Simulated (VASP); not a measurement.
# C in VASP: notebook

C is run at these levels: r2SCAN, PBE; tasks: electric field gradients.

Program: VASP 6.6.1. These are calculated values, not measurements. Logs are shortened: lines on timing, memory, paths and dates and some standing lists are left out, and cuts for length are marked.

### 1 The cell of the first run

The structure is cubic, space group Im-3m (No. 229). Conventional cell: a = 2.368 Å, b = 2.368 Å, c = 2.368 Å, α = 90.00°, β = 90.00°, γ = 90.00°. C (site symmetry m-3m) has 14 C at 2.05 to 2.37 Å within 2.7 Å.

### 2 Electric field gradients, r2SCAN

The input, POSCAR:

```
C
1.0
   -1.1840705558      1.1840705558      1.1840705558
    1.1840705558     -1.1840705558      1.1840705558
    1.1840705558      1.1840705558     -1.1840705558
C
1
Direct
    0.0000000000      0.0000000000      0.0000000000
```

The input, INCAR.step1:

```
ALGO = Normal
EDIFF = 1E-4
ENCUT = 520
GGA = PE
ISMEAR = -1
LASPH = T
LCHARG = F
LREAL = F
LWAVE = T
NBANDS = 8
NELM = 60
PREC = Accurate
SIGMA = 0.03
```

The input, INCAR.step2:

```
ALGO = Normal
EDIFF = 1E-8
ENCUT = 520
ISIF = 2
ISMEAR = -1
ISTART = 1
LASPH = T
LCHARG = F
LEFG = T
LMIXTAU = T
LREAL = F
LWAVE = F
METAGGA = R2SCAN
NBANDS = 8
NELM = 60
PREC = Accurate
SIGMA = 0.03
```

The input, KPOINTS:

```
k-points
0
Gamma
  16 16 16
```

Potentials or basis: VASP PAW PBE potentials, release 64 (C).

The run is started by

```console
> cat potpaw_PBE.64/C/POTCAR > POTCAR
> cp INCAR.step1 INCAR
> mpirun -np 1 vasp_std > vasp.out
> cp INCAR.step2 INCAR
> mpirun -np 1 vasp_std > vasp.out
```

OUTCAR:

```text
EDIFF = 1E-8
   ENCUT = 520
   ISIF = 2
   ISMEAR = -1
   ISTART = 1
   LASPH = T
   LREAL = F
   METAGGA = R2SCAN
   NELM = 60
   PREC = Accurate

 ion  position               nearest neighbor table
   1  0.000  0.000  0.000-

  LATTYP: Found a body centered cubic cell.
 ALAT       =     2.3681411116

  Lattice vectors:

 A1 = (  -1.1840705558,   1.1840705558,   1.1840705558)
 A2 = (   1.1840705558,  -1.1840705558,   1.1840705558)
 A3 = (   1.1840705558,   1.1840705558,  -1.1840705558)

Analysis of symmetry for initial positions (statically):
=====================================================================
 Subroutine PRICEL returns:
 Original cell was already a primitive cell.

 Routine SETGRP: Setting up the symmetry group for a
 body centered cubic supercell.

 Subroutine GETGRP returns: Found 48 space group operations
 (whereof 48 operations were pure point group operations)
 out of a pool of 48 trial point group operations.

The static configuration has the point symmetry O_h .

Analysis of symmetry for dynamics (positions and initial velocities):
=====================================================================
 Subroutine PRICEL returns:
 Original cell was already a primitive cell.

 Routine SETGRP: Setting up the symmetry group for a
 body centered cubic supercell.

 Subroutine GETGRP returns: Found 48 space group operations
 (whereof 48 operations were pure point group operations)
 out of a pool of 48 trial point group operations.

The dynamic configuration has the point symmetry O_h .

 Subroutine INISYM returns: Found 48 space group operations
 (whereof 48 operations are pure point group operations),
 and found     1 'primitive' translations

----------------------------------------------------------------------------------------

                                     Primitive cell

  volume of cell :       6.6404

  direct lattice vectors                    reciprocal lattice vectors
    -1.184070556  1.184070556  1.184070556     0.000000000  0.422272134  0.422272134
     1.184070556 -1.184070556  1.184070556     0.422272134  0.000000000  0.422272134
     1.184070556  1.184070556 -1.184070556     0.422272134  0.422272134  0.000000000

  length of vectors
     2.050870362  2.050870362  2.050870362     0.597182978  0.597182978  0.597182978

  position of ions in fractional coordinates (direct lattice)
     0.000000000  0.000000000  0.000000000

  ion indices of the primitive-cell ions
   primitive index   ion index
                 1           1

----------------------------------------------------------------------------------------

 KPOINTS: k-points

Automatic generation of k-mesh.
 Grid dimensions read from file:
 generate k-points for:   16   16   16

 Generating k-lattice:

  Cartesian coordinates                     Fractional coordinates (reciprocal lattice)
     0.000000000  0.026392008  0.026392008     0.062500000  0.000000000  0.000000000
     0.026392008  0.000000000  0.026392008     0.000000000  0.062500000  0.000000000
     0.026392008  0.026392008  0.000000000     0.000000000  0.000000000  0.062500000

  Length of vectors
     0.037323936  0.037323936  0.037323936

  Shift w.r.t. Gamma in fractional coordinates (k-lattice)
     0.000000000  0.000000000  0.000000000

 Subroutine IBZKPT returns following result:
 ===========================================

 Found    145 irreducible k-points:

 Following reciprocal coordinates:
            Coordinates               Weight
  0.000000  0.000000  0.000000      1.000000
  0.062500  0.000000  0.000000     12.000000
  0.125000  0.000000  0.000000     12.000000
  0.187500  0.000000  0.000000     12.000000
  0.250000  0.000000  0.000000     12.000000
  0.312500  0.000000  0.000000     12.000000
[... 16 lines left out ...]
  0.187500  0.187500  0.000000     24.000000
  0.250000  0.187500  0.000000     48.000000
 [... further k-points ...]
   k-points           NKPTS =    145   k-points in BZ     NKDIM =    145   number of bands    NBANDS=      8
   number of dos      NEDOS =    301   number of ions     NIONS =      1
   total plane-waves  NPLWV =   4096
   dimension x,y,z NGX =    16 NGY =   16 NGZ =   16
   dimension x,y,z NGXF=    32 NGYF=   32 NGZF=   32
   ions per type =               1
   NGX,Y,Z   is equivalent  to a cutoff of  12.97, 12.97, 12.97 a.u.
   NGXF,Y,Z  is equivalent  to a cutoff of  25.94, 25.94, 25.94 a.u.
 SYSTEM =  unknown system
   PREC   = accura    normal or accurate (medium, high low for compatibility)
   ISTART =      1    job   : 0-new  1-cont  2-samecut
   ICHARG =      0    charge: 1-file 2-atom 10-const
   ISPIN  =      1    spin polarized calculation?
   LNONCOLLINEAR =      F non collinear calculations
   LSORBIT =      F    spin-orbit coupling
   LASPH  =      T    aspherical Exc in radial PAW
   ENCUT  =  520.0 eV  38.22 Ry    6.18 a.u.   3.81  3.81  3.81*2*pi/ulx,y,z
   NELM   =     60;   NELMIN=  2; NELMDL=  0     # of ELM steps
   EDIFF  = 0.1E-07   stopping-criterion for ELM
   LREAL  =      F    real-space projection
   EDIFFG = 0.1E-06   stopping-criterion for IOM
   NSW    =      0    number of steps for IOM
   IBRION =     -1    ionic relax: 0-MD 1-quasi-New 2-CG
   NFREE  =      0    steps in history (QN), initial steepest desc. (CG)
   ISIF   =      2    stress and relaxation
   ISYM   =      2    0-nonsym 1-usesym 2-fastsym
   POTIM  = 0.5000    time-step for ionic-motion
   TEBEG  =    0.0;   TEEND  =   0.0 temperature during run
   PSTRESS=    0.0 pullay stress
   NELECT =       4.0000    total number of electrons
   NUPDOWN=      -1.0000    fix difference up-down
   EMIN   =  10.00;   EMAX   =-10.00  energy-range for DOS
   EFERMI =   0.00;   METHOD = LEGACY
   ISMEAR =    -1;   SIGMA  =   0.03  broadening in eV -4-tet -1-fermi 0-gaus
   EFERMI_NEDOS =   21; number of points for ismear=-14 and -15
   IALGO  =     38    algorithm
   IMIX   =      4    mixing-type and parameters
     AMIX     =   0.40;   BMIX     =  1.00
     AMIX_MAG =   1.60;   BMIX_MAG =  1.00
  volume/ion in A,a.u.               =       6.64        44.81
  Fermi-wavevector in a.u.,A,eV,Ry     =   1.382602  2.612739 26.008746  1.911589
  Thomas-Fermi vector in A             =   2.507278
   LORBIT       =      0    0 simple, 1 ext, 2 COOP (PROOUT), +10 PAW based schemes
   METAGGA = R2SCAN    functional components
   LHFCALC =     F    Hartree Fock is set to
   AEXX    =    0.0000 exact exchange contribution
   IVDW    =     0    specifies the selected vdW correction
   LEPSILON=     F    determine dielectric tensor
   LRPA    =     F    only Hartree local field effects (RPA)
 non-spin polarized calculation
  energy-cutoff  :      520.00
  volume of cell :        6.64
 maximum number of plane-waves:       188
   NGX =  7   NGY =  7   NGZ =  7

 number of electron       4.0000000 magnetization

 Free energy of the ion-electron system (eV)
  ---------------------------------------------------
  ext. energy  EPLUGINS =         0.00000000
  ---------------------------------------------------
  free energy    TOTEN  =        -5.32754672 eV

  energy without entropy =       -5.32606288  energy(sigma->0) =       -5.32680480

 E-fermi :   8.6165     XC(G=0): -14.2058

 val. band max:        8.6066271883   @ k =  -0.3125   0.3125   0.0625
 cond. band min:       8.6417749640   @ k =   0.3125   0.1875   0.1875
 fundamental gap:      0.0351477757
 Fermi energy:         8.6165043570

 k-point     1 :       0.0000    0.0000    0.0000
  band No.  band energies     occupation
      1     -12.2596      2.00000
      2      18.4701      0.00000
      3      18.4701      0.00000
      4      18.4701      0.00000
      5      43.2726      0.00000
      6      43.2726      0.00000
      7      43.2726      0.00000
      8      46.4384      0.00000

 k-point     2 :       0.0625    0.0000    0.0000
  band No.  band energies     occupation
      1     -12.0741      2.00000
      2      17.9938      0.00000
      3      18.2001      0.00000
      4      18.4182      0.00000
      5      42.0121      0.00000
      6      42.0547      0.00000
      7      43.9381      0.00000
      8      46.3413      0.00000

 k-point     3 :       0.1250    0.0000    0.0000
  band No.  band energies     occupation
      1     -11.5180      2.00000
      2      16.5954      0.00000
      3      17.4836      0.00000
      4      18.2674      0.00000
      5      38.9651      0.00000
      6      39.8349      0.00000
      7      45.7535      0.00000
      8      45.8374      0.00000
[... 210 lines left out ...]
 k-point    23 :       0.1875    0.1875    0.0000
  band No.  band energies     occupation
      1      -7.2918      2.00000
      2       9.9960      0.00000
      3      12.0378      0.00000
      4      16.3591      0.00000
      5      34.5983      0.00000
      6      35.0084      0.00000
      7      45.0288      0.00000
      8      45.7947      0.00000

 k-point    24 :       0.2500    0.1875    0.0000
  band No.  band energies     occupation
      1      -5.4803      2.00000
      2       7.6412      2.00000
      3      10.4864      0.00000
      4      15.9058      0.00000
      5      34.2874      0.00000
      6      35.0452      0.00000
      7      44.2187      0.00000
      8      47.0152      0.00000

 [... further k-points ...]
[... 5 lines left out ...]
  --------------------------------------------------------------------------------------
  -------------------------------------------------------------------------------------
  Total        0.1458035      0.1458035      0.1458035     -0.0000000     -0.0000000     -0.0000000
  in kB       35.1791881     35.1791881     35.1791881     -0.0000000     -0.0000000     -0.0000000
  external PRESSURE =      35.1791881 kB  Pullay stress =       0.0000000 kB

 VOLUME and BASIS-vectors are now :
 -----------------------------------------------------------------------------
  energy-cutoff  :      520.00
  volume of cell :        6.64
      direct lattice vectors                 reciprocal lattice vectors
    -1.184070556  1.184070556  1.184070556     0.000000000  0.422272134  0.422272134
     1.184070556 -1.184070556  1.184070556     0.422272134  0.000000000  0.422272134
     1.184070556  1.184070556 -1.184070556     0.422272134  0.422272134  0.000000000

 POSITION                                       TOTAL-FORCE (eV/Angst)
 -----------------------------------------------------------------------------------
      0.00000      0.00000      0.00000         0.000000      0.000000      0.000000
 -----------------------------------------------------------------------------------
    total drift:                                0.000000      0.000000      0.000000

  FREE ENERGIE OF THE ION-ELECTRON SYSTEM (eV)
  ---------------------------------------------------
  free  energy   TOTEN  =        -5.3275467195 eV

  energy  without entropy=       -5.3260628761  energy(sigma->0) =       -5.32680480

 Electric field gradients (V/A^2)
---------------------------------------------------------------------
 ion       V_xx      V_yy      V_zz      V_xy      V_xz      V_yz
---------------------------------------------------------------------
   1       0.000    -0.000    -0.000     0.000     0.000     0.000
---------------------------------------------------------------------

 Electric field gradients after diagonalization (V/A^2)
 (convention: |V_zz| > |V_xx| > |V_yy|)
----------------------------------------------------------------------
 ion       V_xx      V_yy      V_zz     asymmetry (V_yy - V_xx)/ V_zz
----------------------------------------------------------------------
   1      -0.000    -0.000     0.000       0.000
----------------------------------------------------------------------

           NMR quadrupolar parameters

 Cq : quadrupolar parameter    Cq=e*Q*V_zz/h
 eta: asymmetry parameters     (V_yy - V_xx)/ V_zz
 Q  : nuclear electric quadrupole moment in mb (millibarn)
----------------------------------------------------------------------
 ion       Cq(MHz)       eta       Q (mb)
----------------------------------------------------------------------
   1       0.000       0.000       1.000
----------------------------------------------------------------------
```

Wall time 30 s (1 thread of Intel Xeon 8259CL, shared host); peak memory 0.11 GiB.

Results:

```
Free energy            : -5.3275 eV
Pressure               : 3.5 GPa
Band gap on the k mesh : zero (band 2 reaches 18.47 eV, above the bottom of band 3 at 3.49 eV)
```

Levels at points of the mesh, in eV from the Fermi level:
```
           k point  band 1  band 2  band 3  band 4  band 5
(0.00, 0.00, 0.00)  -20.88    9.85    9.85    9.85   34.66
(0.50, 0.00, 0.00)   -9.32   -9.31    4.77    8.38   22.97
(0.50, 0.50, 0.50)   -1.68   -1.68   -1.68    0.47   12.82
```

Caveat: without QUAD_EFG the Cq values of the log hold for a quadrupole moment of 1 mb, not for the nuclei; the PAW data sets were made with another functional, which shifts forces and pressure a little.

### 3 Electric field gradients, PBE (z stretched by -1.5 % at fixed volume)

The input, INCAR:

```
PREC     = Accurate       # precision mode
ENCUT    = 520            # plane-wave cutoff, eV
EDIFF    = 1E-8           # SCF threshold, eV
ISMEAR   = -1             # smearing method
SIGMA    = 0.03           # smearing width, eV
LREAL    = False          # projectors in reciprocal space
LASPH    = True           # aspherical terms in the spheres
NELM     = 120            # most SCF steps
ALGO     = Normal         # electronic algorithm
ISIF     = 2              # what is computed and relaxed
LWAVE    = False          # write WAVECAR
LCHARG   = False          # write CHGCAR
GGA      = PE             # functional
LEFG     = True         
NBANDS   = 8              # bands
GGA_COMPAT= False
```

The input, KPOINTS:

```
regular mesh
0
Gamma
  16 16 16
```

The input, POSCAR:

```
C
1.0
   -1.1930522556      1.1930522556      1.1663094968
    1.1930522556     -1.1930522556      1.1663094968
    1.1930522556      1.1930522556     -1.1663094968
C
1
Direct
    0.0000000000      0.0000000000      0.0000000000
```

Potentials or basis: VASP PAW PBE potentials, release 64 (C).

The run is started by

```console
> cat potpaw_PBE.64/C/POTCAR > POTCAR
> mpirun -np 1 vasp_std > vasp.out
```

OUTCAR:

```text
PREC = Accurate
   ENCUT = 520
   EDIFF = 1E-8
   ISMEAR = -1
   LREAL = False
   LASPH = True
   NELM = 120
   ISIF = 2
   GGA = PE

 ion  position               nearest neighbor table
   1  0.000  0.000  0.000-

  LATTYP: Found a body centered tetragonal cell.
 ALAT       =     2.3861045112
 C/A-ratio  =     0.9775845872

  Lattice vectors:

 A1 = (  -1.1930522556,   1.1930522556,   1.1663094968)
[... 469 lines left out ...]
 -----------------------------------------------------------------------------------
    total drift:                               -0.000000      0.000000     -0.000000

  FREE ENERGIE OF THE ION-ELECTRON SYSTEM (eV)
  ---------------------------------------------------
  free  energy   TOTEN  =        -4.8694849884 eV

  energy  without entropy=       -4.8682694524  energy(sigma->0) =       -4.86887722

 Electric field gradients (V/A^2)
---------------------------------------------------------------------
 ion       V_xx      V_yy      V_zz      V_xy      V_xz      V_yz
---------------------------------------------------------------------
   1      -1.822    -1.822     3.644    -0.000    -0.000    -0.000
---------------------------------------------------------------------

 Electric field gradients after diagonalization (V/A^2)
 (convention: |V_zz| > |V_xx| > |V_yy|)
----------------------------------------------------------------------
 ion       V_xx      V_yy      V_zz     asymmetry (V_yy - V_xx)/ V_zz
----------------------------------------------------------------------
   1      -1.822    -1.822     3.644       0.000
----------------------------------------------------------------------

           NMR quadrupolar parameters

 Cq : quadrupolar parameter    Cq=e*Q*V_zz/h
 eta: asymmetry parameters     (V_yy - V_xx)/ V_zz
 Q  : nuclear electric quadrupole moment in mb (millibarn)
----------------------------------------------------------------------
 ion       Cq(MHz)       eta       Q (mb)
----------------------------------------------------------------------
   1       0.009       0.000       1.000
----------------------------------------------------------------------
```

OSZICAR:

```text
N       E                     dE             d eps       ncg     rms          rms(c)
DAV:   1    -0.343752133157E+01   -0.34375E+01   -0.24893E+03  6200   0.492E+02
DAV:   2    -0.486162314407E+01   -0.14241E+01   -0.13623E+01  7184   0.280E+01
DAV:   3    -0.486557526631E+01   -0.39521E-02   -0.39476E-02  6488   0.159E+00
DAV:   4    -0.486557609624E+01   -0.82993E-06   -0.83040E-06  7728   0.218E-02
DAV:   5    -0.486557609606E+01    0.17502E-09   -0.79006E-10  6544   0.128E-04    0.976E-01
DAV:   6    -0.486784508507E+01   -0.22690E-02   -0.65106E-04  6520   0.174E-01    0.576E-01
DAV:   7    -0.486947765356E+01   -0.16326E-02   -0.14371E-03  6544   0.264E-01    0.345E-02
DAV:   8    -0.486948517753E+01   -0.75240E-05   -0.26796E-05  6744   0.374E-02    0.317E-03
DAV:   9    -0.486948505615E+01    0.12138E-06   -0.17097E-07  6344   0.348E-03    0.274E-03
DAV:  10    -0.486948499416E+01    0.61994E-07   -0.19201E-08  6920   0.112E-03    0.154E-04
DAV:  11    -0.486948498844E+01    0.57161E-08   -0.11799E-10  3200   0.964E-05
   1 F= -.48694850E+01 E0= -.48688772E+01  d E =-.121554E-02
```

Run time: 12 s. Hardware: 1 thread of AMD EPYC 7R43 (Zen 3), shared host; peak memory 0.08 GiB.

Results:

```yaml
Free_energy: -4.8695 eV
Pressure: 0.1 GPa
Band_gap_on_the_k_mesh: zero (band 2 reaches 17.68 eV, above the bottom of band 3 at 3.69 eV)
```

Stress tensor (GPa, compression positive):
```
 2.40  0.00  0.00
 0.00  2.40  0.00
 0.00  0.00 -4.64
```

Electric field gradients, principal values (V/Å²):
```csv
atom,least,middle,greatest (by size)
1 C,-1.822,-1.822,3.644
```

Caveat: without QUAD_EFG the Cq values of the log hold for a quadrupole moment of 1 mb, not for the nuclei.

(Continued in part 2 of 2.)
